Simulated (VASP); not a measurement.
# HBr in VASP: a series of runs

The runs below take HBr through electric field gradients, single point, with PBEsol.

All numbers are computed with VASP 6.6.1; they aren't measurements. Logs are shortened: lines on timing, memory, paths and dates and some standing lists are left out, and cuts for length are marked.

### Step 1. The cell of the first run

The typed cell holds 2 atoms: a = 5.452 Å, b = 4.203 Å, c = 4.202 Å, α = 80.90°, β = 49.56°, γ = 49.54°.

### Step 2. Electric field gradients, PBEsol

Contents of INCAR:

```
ALGO = Normal
EDIFF = 1E-8
ENCUT = 520
GGA = PS
ISIF = 2
ISMEAR = -1
LASPH = T
LCHARG = F
LEFG = T
LREAL = F
LWAVE = F
NBANDS = 11
NELM = 100
PREC = Accurate
SIGMA = 0.02
```

Contents of KPOINTS:

```
k-points
0
Gamma
  9 9 9
```

Contents of POSCAR:

```
HBr
1.0
    0.0000000000      3.8549733966      3.8560144851
    1.6714071272      0.0000000000      3.8560144851
    1.6714071272      3.8549733966      0.0000000000
H Br
1 1
Direct
    0.0000000000      0.0000000000      0.0000000000
    0.5000000000      0.5000000000      0.5000000000
```

Potentials or basis: VASP PAW PBE potentials, release 64 (H, Br).

On the command line:

```sh
$ cat potpaw_PBE.64/H/POTCAR potpaw_PBE.64/Br/POTCAR > POTCAR
$ mpirun -np 1 vasp_std > vasp.out
```

OUTCAR:

```text
EDIFF = 1E-8
   ENCUT = 520
   GGA = PS
   ISIF = 2
   ISMEAR = -1
   LASPH = T
   LREAL = F
   NELM = 100
   PREC = Accurate

 ion  position               nearest neighbor table
   1  0.000  0.000  0.000-   2 1.67   2 1.67
   2  0.500  0.500  0.500-   1 1.67   1 1.67

  LATTYP: Found a face centered orthorhombic cell.
 ALAT       =     3.3428142544
 B/A-ratio  =     2.3064239310
 C/A-ratio  =     2.3070468124

  Lattice vectors:

 A1 = (   0.0000000000,   3.8549733966,   3.8560144851)
 A2 = (   1.6714071272,   0.0000000000,   3.8560144851)
 A3 = (   1.6714071272,   3.8549733966,   0.0000000000)

Analysis of symmetry for initial positions (statically):
=====================================================================
 Subroutine PRICEL returns:
 Original cell was already a primitive cell.

 Routine SETGRP: Setting up the symmetry group for a
 face centered orthorhombic supercell.

 Subroutine GETGRP returns: Found  8 space group operations
 (whereof  8 operations were pure point group operations)
 out of a pool of  8 trial point group operations.

The static configuration has the point symmetry D_2h.

Analysis of symmetry for dynamics (positions and initial velocities):
=====================================================================
 Subroutine PRICEL returns:
 Original cell was already a primitive cell.

 Routine SETGRP: Setting up the symmetry group for a
 face centered orthorhombic supercell.

 Subroutine GETGRP returns: Found  8 space group operations
 (whereof  8 operations were pure point group operations)
 out of a pool of  8 trial point group operations.

The dynamic configuration has the point symmetry D_2h.

 Subroutine INISYM returns: Found  8 space group operations
 (whereof  8 operations are pure point group operations),
 and found     1 'primitive' translations

----------------------------------------------------------------------------------------

                                     Primitive cell

  volume of cell :      49.6904

  direct lattice vectors                    reciprocal lattice vectors
     0.000000000  3.854973397  3.856014485    -0.299149137  0.129702581  0.129667563
     1.671407127  0.000000000  3.856014485     0.299149137 -0.129702581  0.129667563
[... 133 lines left out ...]
 E-fermi :  -2.2612     XC(G=0):  -6.8849

 val. band max:       -2.7123948676   @ k =   0.4444  -0.3333   0.1111
 cond. band min:      -1.2706067416   @ k =  -0.1111   0.4444   0.4444
 fundamental gap:      1.4417881260
 Fermi energy:        -2.2611664940

 k-point     1 :       0.0000    0.0000    0.0000
  band No.  band energies     occupation
      1     -16.9733      2.00000
      2      -3.0345      2.00000
      3      -3.0164      2.00000
      4      -3.0152      2.00000
      5      -1.0086      0.00000
      6       3.2390      0.00000
      7       6.8267      0.00000
      8      12.3311      0.00000
      9      12.3327      0.00000
     10      12.3851      0.00000
     11      12.3863      0.00000
[... 309 lines left out ...]
 k-point    24 :       0.4444    0.4444    0.0000
  band No.  band energies     occupation
      1     -16.8584      2.00000
      2      -4.4319      2.00000
      3      -3.1276      2.00000
      4      -2.8751      2.00000
      5      -1.1344      0.00000
      6       5.7591      0.00000
      7       7.4207      0.00000
      8       9.6308      0.00000
      9      11.6993      0.00000
     10      12.7311      0.00000
     11      13.2357      0.00000

 [... further k-points ...]

------------------------ aborting loop because EDIFF is reached ----------------------------------------

  FORCE on cell =-STRESS in cart. coord.  units (eV):
  Direction    XX          YY          ZZ          XY          YZ          ZX
  --------------------------------------------------------------------------------------
  -------------------------------------------------------------------------------------
  Total        0.0070567     -0.0084730     -0.0087871      0.0000000      0.0000000      0.0000000
  in kB        0.2275291     -0.2731957     -0.2833243      0.0000000      0.0000000      0.0000000
  external PRESSURE =      -0.1096636 kB  Pullay stress =       0.0000000 kB

 VOLUME and BASIS-vectors are now :
 -----------------------------------------------------------------------------
  energy-cutoff  :      520.00
  volume of cell :       49.69
      direct lattice vectors                 reciprocal lattice vectors
     0.000000000  3.854973397  3.856014485    -0.299149137  0.129702581  0.129667563
     1.671407127  0.000000000  3.856014485     0.299149137 -0.129702581  0.129667563
     1.671407127  3.854973397  0.000000000     0.299149137  0.129702581 -0.129667563

 POSITION                                       TOTAL-FORCE (eV/Angst)
 -----------------------------------------------------------------------------------
      0.00000      0.00000      0.00000         0.000000     -0.000000      0.000000
      1.67141      3.85497      3.85601        -0.000000      0.000000      0.000000
 -----------------------------------------------------------------------------------
    total drift:                               -0.000000     -0.000000     -0.000000

  FREE ENERGIE OF THE ION-ELECTRON SYSTEM (eV)
  ---------------------------------------------------
  free  energy   TOTEN  =        -5.0567961180 eV

  energy  without entropy=       -5.0567961180  energy(sigma->0) =       -5.05679612

 Electric field gradients (V/A^2)
---------------------------------------------------------------------
 ion       V_xx      V_yy      V_zz      V_xy      V_xz      V_yz
---------------------------------------------------------------------
   1      10.579    -5.289    -5.289    -0.000    -0.000    -0.000
   2     655.627  -327.817  -327.810     0.001     0.001     0.000
---------------------------------------------------------------------

 Electric field gradients after diagonalization (V/A^2)
 (convention: |V_zz| > |V_xx| > |V_yy|)
----------------------------------------------------------------------
 ion       V_xx      V_yy      V_zz     asymmetry (V_yy - V_xx)/ V_zz
----------------------------------------------------------------------
   1      -5.290    -5.289    10.579       0.000
   2    -327.817  -327.810   655.627       0.000
----------------------------------------------------------------------

           NMR quadrupolar parameters

 Cq : quadrupolar parameter    Cq=e*Q*V_zz/h
 eta: asymmetry parameters     (V_yy - V_xx)/ V_zz
 Q  : nuclear electric quadrupole moment in mb (millibarn)
----------------------------------------------------------------------
 ion       Cq(MHz)       eta       Q (mb)
----------------------------------------------------------------------
   1       0.026       0.000       1.000
   2       1.585       0.000       1.000
----------------------------------------------------------------------
```

stdout:

```text
POSCAR found type information on POSCAR H Br
 POSCAR found :  2 types and       2 ions
 scaLAPACK will be used
 -----------------------------------------------------------------------------
|                                                                             |
|                                                                             |
|     You enforced a specific xc type in the INCAR file but a different       |
|     I HOPE YOU KNOW WHAT YOU ARE DOING!                                     |
|                                                                             |
 -----------------------------------------------------------------------------

 LDA part: xc-table for (Slater+PW92), standard interpolation
 POSCAR, INCAR and KPOINTS ok, starting setup
 FFT: planning ... GRIDC
 FFT: planning ... GRID_SOFT
 FFT: planning ... GRID
 WAVECAR not read
 entering main loop
ion   1

ion   2
```

Run time: 46 s. Hardware: 1 thread of Intel Xeon Platinum 8488C (Sapphire Rapids), shared host; peak memory 0.23 GiB.

Results:

| Item | Value |
| --- | --- |
| Free energy | -5.0568 eV |
| Pressure | 0.0 GPa |
| Band gap on the k mesh | 1.44 eV (least direct gap 1.74 eV) |
| Largest electric field gradient by atom | H +10.6; Br +655.6 V/Å² |

Electric field gradients, principal values (V/Å²):
```
atom     least    middle  greatest (by size)
 1 H    -5.289    -5.290              10.579
2 Br  -327.810  -327.817             655.627
```

Caveat: without QUAD_EFG the Cq values of the log hold for a quadrupole moment of 1 mb, not for the nuclei; the PAW data sets were made with another functional, which shifts forces and pressure a little. A k mesh can miss the band edges.

### Step 3. Electric field gradients, PBEsol

Contents of INCAR:

```
SYSTEM = HBr
PREC = Accurate
ENCUT = 520
EDIFF = 1E-8
ISMEAR = -1
SIGMA = 0.02
LREAL = .FALSE.
LASPH = .TRUE.
NELM = 60
ALGO = Normal
ISIF = 2
LWAVE = .FALSE.
LCHARG = .FALSE.
GGA = PS
LEFG = .TRUE.
NBANDS = 11
```

Contents of KPOINTS:

```
regular mesh
0
G
  9 9 9
  0 0 0
```

POSCAR is that of step 2.

Potentials or basis: VASP PAW PBE potentials, release 64 (H, Br).

On the command line:

```sh
$ cat potpaw_PBE.64/H/POTCAR potpaw_PBE.64/Br/POTCAR > POTCAR
$ mpirun -np 1 vasp_std > vasp.out
```

OUTCAR:

```text
SYSTEM = HBr
   PREC = Accurate
   ENCUT = 520
   EDIFF = 1E-8
   ISMEAR = -1
   LREAL = .FALSE.
   LASPH = .TRUE.
   NELM = 60
   ISIF = 2
   GGA = PS

 ion  position               nearest neighbor table
   1  0.000  0.000  0.000-   2 1.67   2 1.67
   2  0.500  0.500  0.500-   1 1.67   1 1.67

  LATTYP: Found a face centered orthorhombic cell.
 ALAT       =     3.3428142544
 B/A-ratio  =     2.3064239310
 C/A-ratio  =     2.3070468124

  Lattice vectors:

 A1 = (   0.0000000000,   3.8549733966,   3.8560144851)
 A2 = (   1.6714071272,   0.0000000000,   3.8560144851)
[... 548 lines left out ...]
  ---------------------------------------------------
  free  energy   TOTEN  =        -5.0567961180 eV

  energy  without entropy=       -5.0567961180  energy(sigma->0) =       -5.05679612

 Electric field gradients (V/A^2)
---------------------------------------------------------------------
 ion       V_xx      V_yy      V_zz      V_xy      V_xz      V_yz
---------------------------------------------------------------------
   1      10.579    -5.289    -5.289    -0.000    -0.000    -0.000
   2     655.627  -327.817  -327.810     0.001     0.001     0.000
---------------------------------------------------------------------

 Electric field gradients after diagonalization (V/A^2)
 (convention: |V_zz| > |V_xx| > |V_yy|)
----------------------------------------------------------------------
 ion       V_xx      V_yy      V_zz     asymmetry (V_yy - V_xx)/ V_zz
----------------------------------------------------------------------
   1      -5.290    -5.289    10.579       0.000
   2    -327.817  -327.810   655.627       0.000
----------------------------------------------------------------------

           NMR quadrupolar parameters

 Cq : quadrupolar parameter    Cq=e*Q*V_zz/h
 eta: asymmetry parameters     (V_yy - V_xx)/ V_zz
 Q  : nuclear electric quadrupole moment in mb (millibarn)
----------------------------------------------------------------------
 ion       Cq(MHz)       eta       Q (mb)
----------------------------------------------------------------------
   1       0.026       0.000       1.000
   2       1.585       0.000       1.000
----------------------------------------------------------------------
```

OSZICAR:

```text
N       E                     dE             d eps       ncg     rms          rms(c)
DAV:   1     0.305219442266E+02    0.30522E+02   -0.29350E+03  2766   0.549E+02
DAV:   2    -0.304783026556E+01   -0.33570E+02   -0.32617E+02  3346   0.102E+02
DAV:   3    -0.508295855112E+01   -0.20351E+01   -0.20326E+01  3356   0.276E+01
DAV:   4    -0.509624916886E+01   -0.13291E-01   -0.13290E-01  3314   0.260E+00
DAV:   5    -0.509632354004E+01   -0.74371E-04   -0.74371E-04  3539   0.189E-01    0.402E+00
DAV:   6    -0.506049246285E+01    0.35831E-01   -0.59798E-02  3146   0.105E+00    0.253E+00
DAV:   7    -0.505652453042E+01    0.39679E-02   -0.52864E-02  3117   0.109E+00    0.382E-01
DAV:   8    -0.505666599022E+01   -0.14146E-03   -0.47361E-03  3190   0.348E-01    0.845E-02
DAV:   9    -0.505677072851E+01   -0.10474E-03   -0.11914E-04  3542   0.721E-02    0.393E-02
DAV:  10    -0.505679342637E+01   -0.22698E-04   -0.13246E-05  3371   0.223E-02    0.108E-02
DAV:  11    -0.505679606726E+01   -0.26409E-05   -0.21303E-06  3371   0.854E-03    0.343E-03
DAV:  12    -0.505679610964E+01   -0.42377E-07   -0.96033E-08  3486   0.190E-03    0.990E-04
DAV:  13    -0.505679612388E+01   -0.14244E-07   -0.17376E-08  3302   0.627E-04    0.135E-03
DAV:  14    -0.505679611801E+01    0.58670E-08   -0.14242E-09  1768   0.187E-04
   1 F= -.50567961E+01 E0= -.50567961E+01  d E =-.736998E-11
```

Wall time 45 s (1 thread of Intel Xeon Platinum 8488C (Sapphire Rapids), shared host); peak memory 0.23 GiB.

What came out:

| Property | Result |
| --- | --- |
| Free energy | -5.0568 eV |
| Pressure | 0.0 GPa |
| Band gap on the k mesh | 1.44 eV (least direct gap 1.74 eV) |
| Largest electric field gradient by atom | H +10.6; Br +655.6 V/Å² |

Electric field gradients, principal values (V/Å²):
| atom | least | middle | greatest (by size) |
| --- | --- | --- | --- |
| 1 H | -5.289 | -5.290 | 10.579 |
| 2 Br | -327.810 | -327.817 | 655.627 |

Caveat: without QUAD_EFG the Cq values of the log hold for a quadrupole moment of 1 mb, not for the nuclei; the PAW data sets were made with another functional, which shifts forces and pressure a little. A k mesh can miss the band edges.

### Step 4. Single point, PBEsol

POSCAR is that of step 3.

Contents of INCAR.step1:

```
SYSTEM = HBr
PREC     = Accurate       ! precision mode
ENCUT    = 520            ! plane-wave cutoff, eV
EDIFF    = 1E-6           ! SCF threshold, eV
ISMEAR   = -1             ! smearing method
SIGMA    = 0.02           ! smearing width, eV
LREAL    = .FALSE.        ! projectors in reciprocal space
LASPH    = .TRUE.         ! aspherical terms in the spheres
NELM     = 60             ! most SCF steps
ALGO     = Normal         ! electronic algorithm
ISIF     = 2              ! what is computed and relaxed
LWAVE    = .FALSE.        ! write WAVECAR
LCHARG   = .TRUE.         ! write CHGCAR
GGA      = PS             ! functional
NBANDS   = 11             ! bands
```

Contents of KPOINTS.step1:

```
regular mesh
0
G
  9 9 9
  0 0 0
```

Contents of INCAR.step2:

```
SYSTEM = HBr
PREC     = Accurate       ! precision mode
ENCUT    = 520            ! plane-wave cutoff, eV
EDIFF    = 1E-6           ! SCF threshold, eV
ISMEAR   = -5             ! smearing method
SIGMA    = 0.02           ! smearing width, eV
LREAL    = .FALSE.        ! projectors in reciprocal space
LASPH    = .TRUE.         ! aspherical terms in the spheres
NELM     = 60             ! most SCF steps
ALGO     = Normal         ! electronic algorithm
ISIF     = 2              ! what is computed and relaxed
LWAVE    = .FALSE.        ! write WAVECAR
LCHARG   = .FALSE.        ! write CHGCAR
GGA      = PS             ! functional
LORBIT   = 11             ! projections on sites
NEDOS    = 1001           ! points of the DOS
ICHARG   = 11             ! starting density
```

Contents of KPOINTS.step2:

```
regular mesh
0
G
  14 14 14
  0 0 0
```

On the command line:

```sh
$ cat potpaw_PBE.64/H/POTCAR potpaw_PBE.64/Br/POTCAR > POTCAR
$ cp INCAR.step1 INCAR
$ cp KPOINTS.step1 KPOINTS
$ mpirun -np 1 vasp_std > vasp.out
$ cp INCAR.step2 INCAR
$ cp KPOINTS.step2 KPOINTS
$ mpirun -np 1 vasp_std > vasp.out
```

It took 97 s on 1 thread of Intel Xeon Platinum 8488C (Sapphire Rapids), shared host; peak memory 0.34 GiB.

It converged, with:

| Item | Value |
| --- | --- |
| Valence electrons inside the program's atomic spheres | H 0.46; Br 4.87 |

Levels at points of the mesh, in eV from the valence-band top:
| k point | band 1 | band 2 | band 3 | band 4 | band 5 | band 6 | band 7 | band 8 |
| --- | --- | --- | --- | --- | --- | --- | --- | --- |
| (0.00, 0.00, 0.00) | -14.28 | -0.34 | -0.32 | -0.32 | 1.69 | 5.94 | 9.52 | 15.04 |
| (0.50, 0.00, 0.00) | -12.89 | -7.10 | -0.23 | -0.15 | 7.43 | 8.36 | 11.61 | 13.11 |
| (0.50, 0.50, 0.00) | -14.16 | -1.77 | -0.43 | -0.17 | 1.56 | 8.58 | 10.04 | 12.28 |
| (0.50, 0.00, 0.50) | -14.16 | -1.77 | -0.43 | -0.18 | 1.56 | 8.58 | 10.04 | 12.28 |
| (0.00, 0.50, 0.50) | -14.05 | -1.45 | -1.45 | -0.54 | 1.42 | 7.32 | 13.07 | 13.08 |

Caveat: the PAW data sets were made with another functional, which shifts forces and pressure a little.
